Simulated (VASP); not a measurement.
# HfO2 (Fm-3m) in VASP: a series of runs

The runs below take HfO2 through single point, relaxation of cell and atoms, with r2SCAN.

Program: VASP 6.6.1. These are calculated values, not measurements. Logs are shortened: lines on timing, memory, paths and dates and some standing lists are left out, and cuts for length are marked.

## (1) The cell of the first run

It takes space group Fm-3m (No. 225, cubic). Conventional cell: a = 5.059 Å, b = 5.059 Å, c = 5.059 Å, α = 90.00°, β = 90.00°, γ = 90.00°. Hf (site symmetry m-3m) has 8 O at 2.19 Å within 2.9 Å. O (site symmetry -43m) has 4 Hf at 2.19 Å and 6 O at 2.53 Å within 2.9 Å.

## (2) Single point, r2SCAN

File POSCAR:

```
HfO2
1.0
    0.0000000000      2.5294413654      2.5294413654
    2.5294413654      0.0000000000      2.5294413654
    2.5294413654      2.5294413654      0.0000000000
Hf O
1 2
Direct
    0.0000000000      0.0000000000      0.0000000000
    0.7500000000      0.7500000000      0.7500000000
    0.2500000000      0.2500000000      0.2500000000
```

File INCAR.step1:

```
PREC = Accurate
ENCUT = 660
ISMEAR = 0
SIGMA = 0.02
LREAL = F
LASPH = T
NELM = 120
NBANDS = 18
GGA = PE
ALGO = Normal
EDIFF = 1E-5
LWAVE = T
LCHARG = F
GGA_COMPAT = F
```

File INCAR.step2:

```
PREC = Accurate
ENCUT = 660
EDIFF = 1E-6
ISMEAR = 0
SIGMA = 0.02
LREAL = F
LASPH = T
NELM = 120
ALGO = Normal
ISIF = 2
LWAVE = F
LCHARG = F
METAGGA = R2SCAN
LMIXTAU = T
NBANDS = 18
ISTART = 1
GGA_COMPAT = F
```

File KPOINTS:

```
Automatic mesh
0
Gamma
  8 8 8
```

Potentials or basis: VASP PAW PBE potentials, release 64 (Hf_pv, O).

Launch:

```
$ cat potpaw_PBE.64/Hf_pv/POTCAR potpaw_PBE.64/O/POTCAR > POTCAR
$ cp INCAR.step1 INCAR
$ mpirun -np 1 vasp_std > vasp.out
$ cp INCAR.step2 INCAR
$ mpirun -np 1 vasp_std > vasp.out
```

OUTCAR:

```text
PREC = Accurate
   ENCUT = 660
   EDIFF = 1E-6
   ISMEAR = 0
   LREAL = F
   LASPH = T
   NELM = 120
   ISIF = 2
   METAGGA = R2SCAN
   ISTART = 1

 ion  position               nearest neighbor table
   1  0.000  0.000  0.000-   2 2.19   2 2.19   2 2.19   2 2.19   3 2.19   3 2.19   3 2.19   3 2.19

   2  0.750  0.750  0.750-   1 2.19   1 2.19   1 2.19   1 2.19
   3  0.250  0.250  0.250-   1 2.19   1 2.19   1 2.19   1 2.19

  LATTYP: Found a face centered cubic cell.
 ALAT       =     5.0588827308

  Lattice vectors:

 A1 = (   0.0000000000,   2.5294413654,   2.5294413654)
 A2 = (   2.5294413654,   0.0000000000,   2.5294413654)
 A3 = (   2.5294413654,   2.5294413654,   0.0000000000)

Analysis of symmetry for initial positions (statically):
=====================================================================
 Subroutine PRICEL returns:
 Original cell was already a primitive cell.

 Routine SETGRP: Setting up the symmetry group for a
 face centered cubic supercell.

 Subroutine GETGRP returns: Found 48 space group operations
 (whereof 48 operations were pure point group operations)
 out of a pool of 48 trial point group operations.

The static configuration has the point symmetry O_h .

Analysis of symmetry for dynamics (positions and initial velocities):
=====================================================================
 Subroutine PRICEL returns:
 Original cell was already a primitive cell.

 Routine SETGRP: Setting up the symmetry group for a
 face centered cubic supercell.

 Subroutine GETGRP returns: Found 48 space group operations
 (whereof 48 operations were pure point group operations)
 out of a pool of 48 trial point group operations.

The dynamic configuration has the point symmetry O_h .

 Subroutine INISYM returns: Found 48 space group operations
 (whereof 48 operations are pure point group operations),
 and found     1 'primitive' translations

----------------------------------------------------------------------------------------

                                     Primitive cell

  volume of cell :      32.3671

  direct lattice vectors                    reciprocal lattice vectors
     0.000000000  2.529441365  2.529441365    -0.197672105  0.197672105  0.197672105
     2.529441365  0.000000000  2.529441365     0.197672105 -0.197672105  0.197672105
     2.529441365  2.529441365  0.000000000     0.197672105  0.197672105 -0.197672105

  length of vectors
     3.577170284  3.577170284  3.577170284     0.342378130  0.342378130  0.342378130

  position of ions in fractional coordinates (direct lattice)
     0.000000000  0.000000000  0.000000000
     0.750000000  0.750000000  0.750000000
     0.250000000  0.250000000  0.250000000

  ion indices of the primitive-cell ions
   primitive index   ion index
                 1           1
                 2           2
                 3           3

----------------------------------------------------------------------------------------

 KPOINTS: Automatic mesh

Automatic generation of k-mesh.
 Grid dimensions read from file:
 generate k-points for:    8    8    8

 Generating k-lattice:

  Cartesian coordinates                     Fractional coordinates (reciprocal lattice)
    -0.024709013  0.024709013  0.024709013     0.125000000  0.000000000  0.000000000
     0.024709013 -0.024709013  0.024709013     0.000000000  0.125000000  0.000000000
     0.024709013  0.024709013 -0.024709013     0.000000000  0.000000000  0.125000000

  Length of vectors
     0.042797266  0.042797266  0.042797266

  Shift w.r.t. Gamma in fractional coordinates (k-lattice)
     0.000000000  0.000000000  0.000000000

 Subroutine IBZKPT returns following result:
 ===========================================

 Found     29 irreducible k-points:

 Following reciprocal coordinates:
            Coordinates               Weight
  0.000000  0.000000  0.000000      1.000000
  0.125000  0.000000  0.000000      8.000000
  0.250000  0.000000  0.000000      8.000000
  0.375000  0.000000  0.000000      8.000000
  0.500000  0.000000  0.000000      4.000000
  0.125000  0.125000  0.000000      6.000000
[... 16 lines left out ...]
  0.500000  0.250000  0.125000     48.000000
 -0.375000  0.250000  0.125000     24.000000
 [... further k-points ...]
   k-points           NKPTS =     29   k-points in BZ     NKDIM =     29   number of bands    NBANDS=     18
   number of dos      NEDOS =    301   number of ions     NIONS =      3
   total plane-waves  NPLWV =  27000
   dimension x,y,z NGX =    30 NGY =   30 NGZ =   30
   dimension x,y,z NGXF=    60 NGYF=   60 NGZF=   60
   ions per type =               1   2
   NGX,Y,Z   is equivalent  to a cutoff of  13.94, 13.94, 13.94 a.u.
   NGXF,Y,Z  is equivalent  to a cutoff of  27.88, 27.88, 27.88 a.u.
 SYSTEM =  unknown system
   PREC   = accura    normal or accurate (medium, high low for compatibility)
   ISTART =      1    job   : 0-new  1-cont  2-samecut
   ICHARG =      0    charge: 1-file 2-atom 10-const
   ISPIN  =      1    spin polarized calculation?
   LNONCOLLINEAR =      F non collinear calculations
   LSORBIT =      F    spin-orbit coupling
   LASPH  =      T    aspherical Exc in radial PAW
   ENCUT  =  660.0 eV  48.51 Ry    6.96 a.u.   7.49  7.49  7.49*2*pi/ulx,y,z
   NELM   =    120;   NELMIN=  2; NELMDL=  0     # of ELM steps
   EDIFF  = 0.1E-05   stopping-criterion for ELM
   LREAL  =      F    real-space projection
   EDIFFG = 0.1E-04   stopping-criterion for IOM
   NSW    =      0    number of steps for IOM
   IBRION =     -1    ionic relax: 0-MD 1-quasi-New 2-CG
   NFREE  =      0    steps in history (QN), initial steepest desc. (CG)
   ISIF   =      2    stress and relaxation
   ISYM   =      2    0-nonsym 1-usesym 2-fastsym
   POTIM  = 0.5000    time-step for ionic-motion
   TEBEG  =    0.0;   TEEND  =   0.0 temperature during run
   PSTRESS=    0.0 pullay stress
   NELECT =      22.0000    total number of electrons
   NUPDOWN=      -1.0000    fix difference up-down
   EMIN   =  10.00;   EMAX   =-10.00  energy-range for DOS
   EFERMI =   0.00;   METHOD = LEGACY
   ISMEAR =     0;   SIGMA  =   0.02  broadening in eV -4-tet -1-fermi 0-gaus
   EFERMI_NEDOS =   21; number of points for ismear=-14 and -15
   IALGO  =     38    algorithm
   IMIX   =      4    mixing-type and parameters
     AMIX     =   0.40;   BMIX     =  1.00
     AMIX_MAG =   1.60;   BMIX_MAG =  1.00
  volume/ion in A,a.u.               =      10.79        72.81
  Fermi-wavevector in a.u.,A,eV,Ry     =   1.439399  2.720069 28.189484  2.071869
  Thomas-Fermi vector in A             =   2.558259
   LORBIT       =      0    0 simple, 1 ext, 2 COOP (PROOUT), +10 PAW based schemes
   METAGGA = R2SCAN    functional components
   LHFCALC =     F    Hartree Fock is set to
   AEXX    =    0.0000 exact exchange contribution
   IVDW    =     0    specifies the selected vdW correction
   LEPSILON=     F    determine dielectric tensor
   LRPA    =     F    only Hartree local field effects (RPA)
 non-spin polarized calculation
 Gauss-broadening in eV      SIGMA  =   0.02
  energy-cutoff  :      660.00
  volume of cell :       32.37
 maximum number of plane-waves:      1283
 NGX is ok and might be reduce to    30
   NGX = 15   NGY = 15   NGZ = 15

 number of electron      21.9999998 magnetization

 Free energy of the ion-electron system (eV)
  ---------------------------------------------------
  ext. energy  EPLUGINS =         0.00000000
  ---------------------------------------------------
  free energy    TOTEN  =       -68.55998529 eV

  energy without entropy =      -68.55998529  energy(sigma->0) =      -68.55998529

 E-fermi :   4.1394     XC(G=0): -12.6157

 val. band max:        3.9620446957   @ k =   0.5000   0.5000   0.0000
 cond. band min:       8.2793539669   @ k =   0.5000   0.5000   0.0000
 fundamental gap:      4.3173092712
 Fermi energy:         4.1394198184

 k-point     1 :       0.0000    0.0000    0.0000
  band No.  band energies     occupation
      1     -26.6618      2.00000
      2     -26.6618      2.00000
      3     -26.6618      2.00000
      4     -15.8054      2.00000
      5     -12.7723      2.00000
      6      -1.5189      2.00000
[... 10 lines left out ...]
     17      15.0465      0.00000
     18      16.6733      0.00000

 k-point     2 :       0.1250    0.0000    0.0000
  band No.  band energies     occupation
      1     -26.7333      2.00000
      2     -26.6693      2.00000
      3     -26.6693      2.00000
      4     -15.5940      2.00000
      5     -12.9415      2.00000
      6      -1.3647      2.00000
[... 10 lines left out ...]
     17      14.7673      0.00000
     18      16.6719      0.00000

 k-point     3 :       0.2500    0.0000    0.0000
  band No.  band energies     occupation
      1     -26.8987      2.00000
      2     -26.6872      2.00000
      3     -26.6872      2.00000
      4     -15.0970      2.00000
      5     -13.2835      2.00000
      6      -0.9810      2.00000
[... 10 lines left out ...]
     17      14.2747      0.00000
     18      16.6659      0.00000

 k-point     4 :       0.3750    0.0000    0.0000
  band No.  band energies     occupation
      1     -27.0551      2.00000
      2     -26.7051      2.00000
      3     -26.7051      2.00000
      4     -14.6808      2.00000
      5     -13.4745      2.00000
      6      -0.5923      2.00000
[... 375 lines left out ...]
      4     -14.6704      2.00000
      5     -13.5424      2.00000
      6      -0.9899      2.00000
[... 10 lines left out ...]
     17      14.5499      0.00000
     18      16.6677      0.00000

 k-point    23 :       0.5000    0.2500    0.1250
  band No.  band energies     occupation
      1     -27.0257      2.00000
      2     -26.8206      2.00000
      3     -26.7305      2.00000
      4     -14.2922      2.00000
      5     -13.6923      2.00000
      6      -0.9796      2.00000
[... 10 lines left out ...]
     17      15.4338      0.00000
     18      16.6648      0.00000

 k-point    24 :      -0.3750    0.2500    0.1250
  band No.  band energies     occupation
      1     -27.0550      2.00000
      2     -26.8447      2.00000
      3     -26.7404      2.00000
      4     -14.2159      2.00000
      5     -13.6584      2.00000
      6      -0.9808      2.00000
[... 10 lines left out ...]
     17      15.5744      0.00000
     18      16.6628      0.00000

 [... further k-points ...]
[... 5 lines left out ...]
  --------------------------------------------------------------------------------------
  -------------------------------------------------------------------------------------
  Total       -0.8856641     -0.8856641     -0.8856641      0.0000000      0.0000000     -0.0000000
  in kB      -43.8405260    -43.8405260    -43.8405260      0.0000000      0.0000000     -0.0000000
  external PRESSURE =     -43.8405260 kB  Pullay stress =       0.0000000 kB

 VOLUME and BASIS-vectors are now :
 -----------------------------------------------------------------------------
  energy-cutoff  :      660.00
  volume of cell :       32.37
      direct lattice vectors                 reciprocal lattice vectors
     0.000000000  2.529441365  2.529441365    -0.197672105  0.197672105  0.197672105
     2.529441365  0.000000000  2.529441365     0.197672105 -0.197672105  0.197672105
     2.529441365  2.529441365  0.000000000     0.197672105  0.197672105 -0.197672105

 POSITION                                       TOTAL-FORCE (eV/Angst)
 -----------------------------------------------------------------------------------
      0.00000      0.00000      0.00000        -0.000000      0.000000     -0.000000
      3.79416      3.79416      3.79416        -0.000000      0.000000      0.000000
      1.26472      1.26472      1.26472         0.000000     -0.000000     -0.000000
 -----------------------------------------------------------------------------------
    total drift:                                0.000000     -0.000000      0.000000

  FREE ENERGIE OF THE ION-ELECTRON SYSTEM (eV)
  ---------------------------------------------------
  free  energy   TOTEN  =       -68.5599852867 eV

  energy  without entropy=      -68.5599852867  energy(sigma->0) =      -68.55998529
```

Run time: 94 s. Hardware: 1 thread of Intel Xeon 8481C, shared host; peak memory 0.18 GiB.

What came out:

```yaml
Free_energy: -68.5600 eV
Pressure: -4.4 GPa
Band_gap_on_the_k_mesh: 4.32 eV
```

Levels at points of the mesh, in eV from the valence-band top:
```
           k point  band 8  band 9  band 10  band 11  band 12  band 13  band 14  band 15
(0.00, 0.00, 0.00)   -5.48   -0.64    -0.64    -0.64     4.42     4.42     6.52    11.08
(0.50, 0.00, 0.00)   -3.08   -2.82    -1.90    -1.90     5.13     5.13     7.56     9.64
(0.50, 0.50, 0.00)   -3.59   -1.56    -1.56     0.00     4.32     6.05     7.24     8.73
```

Caveat: the cell stands under tension; the PAW data sets were made with another functional, which shifts forces and pressure a little; spin-orbit coupling is left out, which moves the levels of the heavy elements.

## (3) Relaxation of cell and atoms, r2SCAN

This run uses another cell than the first one, of 10.62 Å³/atom.

File POSCAR:

```
HfO2
1.0
    0.0000000000      2.5160796100      2.5160796100
    2.5160796100      0.0000000000      2.5160796100
    2.5160796100      2.5160796100      0.0000000000
Hf O
1 2
Direct
    0.0000000000      0.0000000000      0.0000000000
    0.7500000000      0.7500000000      0.7500000000
    0.2500000000      0.2500000000      0.2500000000
```

File INCAR.step1:

```
PREC = Accurate ; ENCUT = 660
ISMEAR = 0 ; SIGMA = 0.02
LREAL = False ; LASPH = True
NELM = 120 ; GGA = PE
ALGO = Normal ; EDIFF = 1E-5
LWAVE = True ; LCHARG = False
GGA_COMPAT = False ; IBRION = 2
ISIF = 3 ; EDIFFG = -0.005
NELMIN = 4 ; NSW = 100
```

File INCAR.step2:

```
PREC = Accurate ; ENCUT = 660
EDIFF = 1E-7 ; ISMEAR = 0
SIGMA = 0.02 ; LREAL = False
LASPH = True ; NELM = 120
ALGO = Normal ; ISIF = 3
LWAVE = False ; LCHARG = False
METAGGA = R2SCAN ; LMIXTAU = True
IBRION = 2 ; NSW = 100
EDIFFG = -0.002 ; ISTART = 1
GGA_COMPAT = False ; NELMIN = 4
```

KPOINTS is that of step 2.

Potentials or basis: VASP PAW PBE potentials, release 64 (Hf_pv, O).

Launch:

```
$ cat potpaw_PBE.64/Hf_pv/POTCAR potpaw_PBE.64/O/POTCAR > POTCAR
$ cp INCAR.step1 INCAR
$ mpirun -np 1 vasp_std > vasp.out
$ cp INCAR.step2 INCAR
$ mpirun -np 1 vasp_std > vasp.out
```

OUTCAR:

```text
PREC = Accurate
   ENCUT = 660
   EDIFF = 1E-7
   ISMEAR = 0
   LREAL = False
   LASPH = True
   NELM = 120
   ISIF = 3
   METAGGA = R2SCAN
   IBRION = 2
   NSW = 100
   EDIFFG = -0.002
   ISTART = 1
   NELMIN = 4

 ion  position               nearest neighbor table
   1  0.000  0.000  0.000-   2 2.18   2 2.18   2 2.18   2 2.18   3 2.18   3 2.18   3 2.18   3 2.18

   2  0.750  0.750  0.750-   1 2.18   1 2.18   1 2.18   1 2.18
   3  0.250  0.250  0.250-   1 2.18   1 2.18   1 2.18   1 2.18

  LATTYP: Found a face centered cubic cell.
 ALAT       =     5.0321592200

  Lattice vectors:

 A1 = (   0.0000000000,   2.5160796100,   2.5160796100)
 A2 = (   2.5160796100,   0.0000000000,   2.5160796100)
 A3 = (   2.5160796100,   2.5160796100,   0.0000000000)

Analysis of symmetry for initial positions (statically):
=====================================================================
 Subroutine PRICEL returns:
 Original cell was already a primitive cell.

 Routine SETGRP: Setting up the symmetry group for a
 face centered cubic supercell.

 Subroutine GETGRP returns: Found 48 space group operations
 (whereof 48 operations were pure point group operations)
 out of a pool of 48 trial point group operations.

The static configuration has the point symmetry O_h .
[... 174 lines left out ...]
  in kB       -1.2663310     -1.2663310     -1.2663310     -0.0000000      0.0000000      0.0000000
  external PRESSURE =      -1.2663310 kB  Pullay stress =       0.0000000 kB
[... 98 lines left out ...]
--------------------------------------- Ionic step        4  -------------------------------------------

 number of electron      22.0000000 magnetization

 Free energy of the ion-electron system (eV)
  ---------------------------------------------------
  ext. energy  EPLUGINS =         0.00000000
  ---------------------------------------------------
  free energy    TOTEN  =       -68.56543190 eV

  energy without entropy =      -68.56543190  energy(sigma->0) =      -68.56543190

 E-fermi :   4.1989     XC(G=0): -12.7117

 val. band max:        4.1026121720   @ k =   0.5000   0.5000   0.0000
 cond. band min:       8.4681150266   @ k =   0.5000   0.5000   0.0000
 fundamental gap:      4.3655028546
 Fermi energy:         4.1988721280

 k-point     1 :       0.0000    0.0000    0.0000
  band No.  band energies     occupation
      1     -26.4419      2.00000
      2     -26.4419      2.00000
      3     -26.4419      2.00000
      4     -15.7687      2.00000
      5     -12.6532      2.00000
      6      -1.4830      2.00000
      7      -1.4830      2.00000
      8      -1.4830      2.00000
      9       3.4548      2.00000
     10       3.4548      2.00000
     11       3.4548      2.00000
     12       8.5702      0.00000
     13       8.5702      0.00000
     14      10.7597      0.00000
[... 401 lines left out ...]
      2     -26.6397      2.00000
      3     -26.5265      2.00000
      4     -14.1344      2.00000
      5     -13.5434      2.00000
      6      -0.9227      2.00000
      7      -0.5174      2.00000
      8       0.4460      2.00000
      9       1.7766      2.00000
     10       2.6876      2.00000
     11       2.8048      2.00000
     12       9.2604      0.00000
     13       9.7182      0.00000
     14      11.8347      0.00000
     15      12.9512      0.00000

 [... further k-points ...]
[... 5 lines left out ...]
  --------------------------------------------------------------------------------------
  -------------------------------------------------------------------------------------
  Total        0.0016864      0.0016864      0.0016864     -0.0000000     -0.0000000      0.0000000
  in kB        0.0848549      0.0848549      0.0848549     -0.0000000     -0.0000000      0.0000000
  external PRESSURE =       0.0848549 kB  Pullay stress =       0.0000000 kB
[... 18 lines left out ...]
  FREE ENERGIE OF THE ION-ELECTRON SYSTEM (eV)
  ---------------------------------------------------
  free  energy   TOTEN  =       -68.5654319042 eV

  energy  without entropy=      -68.5654319042  energy(sigma->0) =      -68.56543190

 reached required accuracy - stopping structural energy minimisation
```

Run time: 4.3 min. Hardware: 1 thread of Intel Xeon 8481C, shared host; peak memory 0.19 GiB.

Results:

* Free energy: -68.5654 eV
* Relaxed volume: 10.61 Å³/atom
* Relaxed cell: a = 3.558 Å, b = 3.558 Å, c = 3.558 Å, α = 60.00°, β = 60.00°, γ = 60.00°
* Space group after relaxing (to 0.1 Å): Fm-3m (No. 225)
* Energy gained by relaxing: 0.0 meV/atom
* Ionic steps: 4
* Pressure after relaxing: 0.0 GPa
* Band gap on the k mesh: 4.37 eV

Final structure:
```
Hf O
1.0
     0.00000    2.51569    2.51569
     2.51569    0.00000    2.51569
     2.51569    2.51569    0.00000
Hf O
1 2
Direct
  0.00000 0.00000 0.00000
  0.75000 0.75000 0.75000
  0.25000 0.25000 0.25000
```

Levels at points of the mesh, in eV from the valence-band top:
```tsv
k point	band 8	band 9	band 10	band 11	band 12	band 13	band 14	band 15
(0.00, 0.00, 0.00)	-5.59	-0.65	-0.65	-0.65	4.47	4.47	6.66	11.30
(0.50, 0.00, 0.00)	-3.10	-2.86	-1.92	-1.92	5.19	5.19	7.72	9.70
(0.50, 0.50, 0.00)	-3.63	-1.59	-1.59	0.00	4.37	6.14	7.39	8.88
```

Caveat: the PAW data sets were made with another functional, which shifts forces and pressure a little; spin-orbit coupling is left out, which moves the levels of the heavy elements. A k mesh can miss the band edges.
